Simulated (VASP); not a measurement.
Here is a VASP 6.6.1 calculation.

INCAR

```
ALGO     = Normal         # electronic algorithm
EDIFF    = 1E-6           # SCF threshold, eV
ENCUT    = 500            # plane-wave cutoff, eV
GGA      = PE             # functional
GGA_COMPAT= F            
ISIF     = 2              # what is computed and relaxed
ISMEAR   = 0              # smearing method
LASPH    = T              # aspherical terms in the spheres
LCHARG   = F              # write CHGCAR
LREAL    = F              # projectors in reciprocal space
LWAVE    = F              # write WAVECAR
NBANDS   = 15             # bands
NELM     = 120            # most SCF steps
PREC     = Accurate       # precision mode
SIGMA    = 0.02           # smearing width, eV
```

KPOINTS

```
k-points
0
Gamma
  6 6 6
```

POSCAR

```
BaH4
1.0
    2.2908301642      1.3226114120      3.5359765611
   -2.2908301642      1.3226114120      3.5359765611
    0.0000000000     -2.6452228239      3.5359765611
Ba H
1 4
Direct
    0.0000000000      0.0000000000      0.0000000000
    0.5363179889      0.5363179889      0.5363179889
    0.4636820111      0.4636820111      0.4636820111
    0.2591595208      0.2591595208      0.2591595208
    0.7408404792      0.7408404792      0.7408404792
```

Potentials or basis: VASP PAW PBE potentials, release 64 (Ba_sv, H).

Run with:

```sh
$ cat potpaw_PBE.64/Ba_sv/POTCAR potpaw_PBE.64/H/POTCAR > POTCAR
$ mpirun -np 1 vasp_std > vasp.out
```

Question: Estimate the band gap on the k mesh.

Answer: 2.49 eV (least direct gap 2.90 eV).

Question: What does it give for the largest force?

Answer: 0.018 eV/Å.

Question: What does it give for the pressure?

Answer: 0.3 GPa.

Forces in eV/Å, atoms in the order of the input:
```
Ba   0.000  0.000  0.000
H    0.000  0.000 -0.018
H    0.000  0.000  0.018
H    0.000  0.000  0.001
H    0.000  0.000 -0.001
```

Caveat: spin-orbit coupling is left out, which moves the levels of the heavy elements. A k mesh can miss the band edges.

The PBE single point behind this (5 atoms in its input) took 22 s of wall time on one MPI rank of Intel Xeon (Emerald Rapids). The host was shared, so the time is rough.
